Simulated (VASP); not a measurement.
Here is a VASP 6.6.1 calculation.

INCAR

```
SYSTEM = Ag2BrCl
  ALGO = Normal
  EDIFF = 1E-6
  ENCUT = 500
  GGA = PE
  GGA_COMPAT = .FALSE.
  ISIF = 2
  ISMEAR = 0
  LASPH = .TRUE.
  LCHARG = .FALSE.
  LREAL = .FALSE.
  LWAVE = .FALSE.
  NBANDS = 26
  NELM = 120
  PREC = Accurate
  SIGMA = 0.1
```

File KPOINTS:

```
k-points
0
G
  6 6 6
  0 0 0
```

The input POSCAR:

```
Ag2BrCl
1.0
    0.0000000000     -2.8324162400     -2.8324162400
   -2.8324162400      0.0000000000     -2.8324162400
    2.8324162400      2.8324162400     -5.6648324800
Ag Br Cl
2 1 1
Direct
    0.5000000000      0.5000000000      0.5000000000
    0.0000000000      0.0000000000      0.0000000000
    0.7500000000      0.7500000000      0.7500000000
    0.2500000000      0.2500000000      0.2500000000
```

Potentials or basis: VASP PAW PBE potentials, release 64 (Ag, Br, Cl).

The run is started by

```sh
$ cat potpaw_PBE.64/Ag/POTCAR potpaw_PBE.64/Br/POTCAR potpaw_PBE.64/Cl/POTCAR > POTCAR
$ mpirun -np 1 vasp_std > vasp.out
```

(1) Estimate the band gap on the k mesh.

(2) Estimate the largest force.

Answers

(1) 0.76 eV.

(2) 0.229 eV/Å.

Caveat: semilocal functionals underestimate gaps, and a narrow one can read as zero.

Time and hardware: the PBE single point behind this (4 atoms in its input) took 55 s of wall time on one MPI rank of Intel Xeon 8481C. The host was shared, so the time is rough.
